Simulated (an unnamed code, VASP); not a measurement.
**BiO: VASP beside the unnamed code**

```
Bi O
1.0
     2.03912    1.17729    3.18357
    -2.03912    1.17729    3.18357
     0.00000   -2.35458    3.18357
Bi O
1 1
Cartesian
  0.0000 0.0000 0.0695
  0.0000 0.0000 2.5570
```

Change from the starting cell: volume scaled by 1.06.

Alike in both runs: task single point; functional LDA; k mesh 8 × 8 × 8; occupations fermi-dirac, width 0.05 eV; no spin polarisation.

|  | VASP | unnamed code |
| --- | --- | --- |
| version | VASP 6.6.1 | unnamed code |
| potentials or method | VASP PAW LDA potentials, release 64 (Bi_d, O), cutoff 600 eV | all-electron LAPW, scalar-relativistic |

The unnamed code gave:

* gap on the k mesh at the Fermi level (eV): none
* pressure (GPa): -8.6
* traceless stress, the component that is largest in VASP (GPa): 0.52
* rms of the force components (eV/Å): 0.038

Estimate VASP's values.

gap on the k mesh at the Fermi level (eV): none; pressure (GPa): -8.6; traceless stress, the component that is largest in VASP (GPa): 0.49; rms of the force components (eV/Å): 0.038.

LDA's correlation is that of Perdew and Zunger in VASP and of Perdew and Wang (1992) in the unnamed code. Atom by atom the forces differ by 0.000 eV/Å (rms over components). A gap of «none» marks a metal or a gap that the smearing closes. The unnamed code ran all-electron here, and VASP with PAW potentials.

Neither program's run includes spin-orbit coupling.

Run times:

|  | VASP | unnamed code |
| --- | --- | --- |
| wall time | not given | 9.1 s |
| run on | 1 core | 1 thread |
| processor | Intel Xeon 8259CL | AMD EPYC 9R45 (Zen 5) |
| launch command | `mpirun -np 1 vasp_std > vasp.out` | `dft run input.yaml --threads 1 --pin off --max-ram 3072MiB --backend cpu --events-out ev --progress --plain --runs-dir out` |

Each time is that of a single run on a host shared with other jobs, which can slow it. A time includes anything else that the run computed. The unnamed code was a development build.
